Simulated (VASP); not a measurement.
# WS2 in VASP: a series of runs, part 3 of 3

VASP 6.6.1. The steps go on from the part before.

### 5 Single point, HSE06 (strain +1.0%)

POSCAR

```
WS2
1.0
    3.2121141405      0.0000000000      0.0000000000
   -1.6060570703      2.7817724455      0.0000000000
    0.0000000000      0.0000000000     30.8325707176
W S
1 2
Direct
    0.3333333333      0.6666666667      0.2918991116
    0.6666666667      0.3333333333      0.3421306274
    0.6666666667      0.3333333333      0.2416675958
```

INCAR.step1

```
  PREC = Accurate
  ENCUT = 520
  EDIFF = 1E-5
  ISMEAR = 0
  SIGMA = 0.01
  LREAL = F
  LASPH = T
  NELM = 100
  ALGO = Normal
  ISIF = 2
  LWAVE = T
  LCHARG = F
  LDIPOL = T
  IDIPOL = 3
  DIPOL = 0.5 0.5 0.292
  GGA = PE
  NBANDS = 20
```

INCAR.step2

```
  PREC = Accurate
  ENCUT = 520
  EDIFF = 1E-7
  ISMEAR = 0
  SIGMA = 0.01
  LREAL = F
  LASPH = T
  NELM = 100
  ALGO = Normal
  ISIF = 2
  LWAVE = F
  LCHARG = F
  LDIPOL = T
  IDIPOL = 3
  DIPOL = 0.5 0.5 0.292
  GGA = PE
  LHFCALC = T
  HFSCREEN = 0.2079
  PRECFOCK = Normal
  ISTART = 1
  NBANDS = 20
```

KPOINTS

```
Automatic mesh
0
Gamma
  6 6 1
```

Potentials or basis: VASP PAW PBE potentials, release 64 (W_sv, S).

The run is started by

```console
$ cat potpaw_PBE.64/W_sv/POTCAR potpaw_PBE.64/S/POTCAR > POTCAR
$ cp INCAR.step1 INCAR
$ mpirun -np 1 vasp_std > vasp.out
$ cp INCAR.step2 INCAR
$ mpirun -np 1 vasp_std > vasp.out
```

OUTCAR:

```text
PREC = Accurate
   ENCUT = 520
   EDIFF = 1E-7
   ISMEAR = 0
   LREAL = F
   LASPH = T
   NELM = 100
   ISIF = 2
   GGA = PE
   LHFCALC = T
   HFSCREEN = 0.2079
   PRECFOCK = Normal
   ISTART = 1

 ion  position               nearest neighbor table
   1  0.333  0.667  0.292-   2 2.42   3 2.42   2 2.42   3 2.42   2 2.42   3 2.42
   2  0.667  0.333  0.342-   1 2.42   1 2.42   1 2.42
   3  0.667  0.333  0.242-   1 2.42   1 2.42   1 2.42

  LATTYP: Found a hexagonal cell.
 ALAT       =     3.2121141405
 C/A-ratio  =     9.5988403179

  Lattice vectors:

 A1 = (   3.2121141405,   0.0000000000,   0.0000000000)
 A2 = (  -1.6060570703,   2.7817724455,   0.0000000000)
 A3 = (   0.0000000000,   0.0000000000,  30.8325707176)

Analysis of symmetry for initial positions (statically):
=====================================================================
 Subroutine PRICEL returns:
 Original cell was already a primitive cell.

 Routine SETGRP: Setting up the symmetry group for a
 hexagonal supercell.

 Subroutine GETGRP returns: Found 12 space group operations
[... 161 lines left out ...]

 E-fermi :  -3.5120     XC(G=0):  -2.0461

 val. band max:       -3.6178368400   @ k =   0.0000   0.0000   0.0000
 cond. band min:      -1.5726574161   @ k =   0.3333   0.3333   0.0000
 fundamental gap:      2.0451794240
 Fermi energy:        -3.5119786106

 k-point     1 :       0.0000    0.0000    0.0000
  band No.  band energies     occupation
      1     -81.7785      2.00000
      2     -44.5376      2.00000
      3     -44.3792      2.00000
      4     -44.3792      2.00000
      5     -20.0529      2.00000
      6     -18.2170      2.00000
[... 150 lines left out ...]
     19       4.1353      0.00000
     20       6.4754      0.00000

------------------------ aborting loop because EDIFF is reached ----------------------------------------

 vacuum level on the upper side and lower side of the slab       (xc-potential included)         0.001         0.001

  FORCE on cell =-STRESS in cart. coord.  units (eV):
  Direction    XX          YY          ZZ          XY          YZ          ZX
  --------------------------------------------------------------------------------------
  -------------------------------------------------------------------------------------
  Total       -2.1336720     -2.1336720     -0.7980228      0.0000000      0.0000000     -0.0000000
  in kB      -12.4084042    -12.4084042     -4.6409148      0.0000000      0.0000000     -0.0000000
  external PRESSURE =      -9.8192411 kB  Pullay stress =       0.0000000 kB

 VOLUME and BASIS-vectors are now :
 -----------------------------------------------------------------------------
  energy-cutoff  :      520.00
  volume of cell :      275.50
      direct lattice vectors                 reciprocal lattice vectors
     3.212114141  0.000000000  0.000000000     0.311321440  0.179741517  0.000000000
    -1.606057070  2.781772446  0.000000000     0.000000000  0.359483035  0.000000000
     0.000000000  0.000000000 30.832570718     0.000000000  0.000000000  0.032433235

 POSITION                                       TOTAL-FORCE (eV/Angst)
 -----------------------------------------------------------------------------------
     -0.00000      1.85451      9.00000         0.000000     -0.000000     -0.000000
      1.60606      0.92726     10.54877         0.000000     -0.000000     -0.247196
      1.60606      0.92726      7.45123        -0.000000      0.000000      0.247196
 -----------------------------------------------------------------------------------
    total drift:                               -0.000000      0.000000     -0.000003

  FREE ENERGIE OF THE ION-ELECTRON SYSTEM (eV)
  ---------------------------------------------------
  free  energy   TOTEN  =       -28.0856650325 eV

  energy  without entropy=      -28.0856650325  energy(sigma->0) =      -28.08566503

 vacuum level on the upper side and lower side of the slab         2.432         2.431
```

OUTCAR.step1:

```text
PREC = Accurate
   ENCUT = 520
   EDIFF = 1E-5
   ISMEAR = 0
   LREAL = F
   LASPH = T
   NELM = 100
   ISIF = 2
[... 374 lines left out ...]
      1.60606      0.92726     10.54877        -0.000000      0.000000      0.280456
      1.60606      0.92726      7.45123        -0.000000     -0.000000     -0.280456
 -----------------------------------------------------------------------------------
    total drift:                               -0.000000      0.000000     -0.000023

  FREE ENERGIE OF THE ION-ELECTRON SYSTEM (eV)
  ---------------------------------------------------
  free  energy   TOTEN  =       -23.6616454722 eV

  energy  without entropy=      -23.6616454722  energy(sigma->0) =      -23.66164547

 vacuum level on the upper side and lower side of the slab         2.423         2.423
```

OSZICAR.step1:

```text
N       E                     dE             d eps       ncg     rms          rms(c)
DAV:   1     0.185378462176E+03    0.18538E+03   -0.12733E+04   344   0.979E+02
DAV:   2    -0.573822202780E+01   -0.19112E+03   -0.18716E+03   392   0.213E+02
DAV:   3    -0.247808631841E+02   -0.19043E+02   -0.18963E+02   384   0.688E+01
[... 11 lines left out ...]
DAV:  15    -0.236614983221E+02   -0.15835E-03   -0.37366E-05   316   0.273E-02    0.212E-02
DAV:  16    -0.236615773470E+02   -0.79025E-04   -0.10170E-05   296   0.144E-02    0.122E-02
DAV:  17    -0.236616163071E+02   -0.38960E-04   -0.23813E-06   252   0.891E-03    0.551E-03
DAV:  18    -0.236616409184E+02   -0.24611E-04   -0.16385E-06   232   0.550E-03    0.950E-03
DAV:  19    -0.236616454722E+02   -0.45538E-05   -0.41137E-07   220   0.333E-03
   1 F= -.23661645E+02 E0= -.23661645E+02  d E =-.615242E-43
```

It took 32 min on 1 thread of AMD EPYC 9R45 (Zen 5), shared host; peak memory 0.49 GiB.

What came out:

| Item | Value |
| --- | --- |
| Free energy | -28.0857 eV |
| Largest force | 0.247 eV/Å |
| Band gap on the k mesh | 2.05 eV (least direct gap 2.14 eV) |

Forces in eV/Å, atoms in the order of the input:
```
W    0.000  0.000  0.000
S    0.000  0.000 -0.247
S    0.000  0.000  0.247
```

Levels at points of the mesh, in eV from the valence-band top:
| k point | band 10 | band 11 | band 12 | band 13 | band 14 | band 15 | band 16 | band 17 |
| --- | --- | --- | --- | --- | --- | --- | --- | --- |
| (0.00, 0.00, 0.00) | -2.42 | -2.06 | -2.06 | 0.00 | 3.46 | 3.46 | 3.65 | 3.65 |
| (0.50, 0.00, 0.00) | -4.02 | -2.50 | -1.74 | -1.18 | 3.31 | 3.82 | 4.80 | 5.57 |

Caveat: the cell differs from its parent crystal (strain +1.0%); the PAW data sets were made with another functional, which shifts forces and pressure a little; spin-orbit coupling is left out, which moves the levels of the heavy elements.

### 6 The runs side by side

| cell | gap on the mesh (eV) | largest force (eV/Å) |
| --- | --- | --- |
| a = 3.117, b = 3.117, c = 30.833 Å, angles 90.0, 90.0, 120.0°, 3 atoms, strain -2.0% | 2.55 | 0.26 |
| a = 3.276, b = 3.276, c = 30.833 Å, angles 90.0, 90.0, 120.0°, 3 atoms, strain +3.0% | 1.53 | 0.24 |
| a = 3.053, b = 3.053, c = 30.833 Å, angles 90.0, 90.0, 120.0°, 3 atoms, strain -4.0% | 2.42 | 0.28 |
| a = 3.212, b = 3.212, c = 30.833 Å, angles 90.0, 90.0, 120.0°, 3 atoms, strain +1.0% | 2.05 | 0.25 |

Alike in all rows: task single point; level HSE06; potentials or basis VASP PAW PBE potentials, release 64 (W_sv, S); no spin polarisation; k mesh 6 × 6 × 1; cutoff (eV) 520; smearing gaussian 0.01 eV.

Caveats: the PAW data sets were made with another functional, which shifts forces and pressure a little; spin-orbit coupling is left out, which moves the levels of the heavy elements.

Absolute energies hang on the potentials; compare differences alone.
